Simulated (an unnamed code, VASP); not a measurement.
# CdTe: VASP beside the unnamed code

```
Cd Te
1.0
     0.00000    3.20500    3.20500
     3.20500    0.00000    3.20500
     3.20500    3.20500    0.00000
Cd Te
1 1
Direct
  0.03120 0.96880 0.96880
  0.25000 0.25000 0.25000
```

Alike in both runs: task single point; functional revPBE; k mesh 5 × 5 × 5; no spin polarisation.

```csv
,VASP,unnamed code
version,VASP 6.6.1,unnamed code
potentials or method,"VASP PAW PBE potentials, release 64 (Cd, Te), cutoff 520 eV","plane waves, PAW"
occupations,"gaussian, width 0.01 eV",fixed
valence electrons in the cell,18,36
```

The unnamed code gave:

* rms of the force components (eV/Å): 0.600

**Question.** Which values does VASP return?

**Answer.** rms of the force components (eV/Å): 0.609.

VASP's potentials were made for PBE, not for revPBE. Atom by atom the forces differ by 0.009 eV/Å (rms over components). VASP's potentials hold 18 valence electrons a cell and the unnamed code's 36, so a difference there can come from the potentials and not from the codes.

Neither program's run includes spin-orbit coupling.
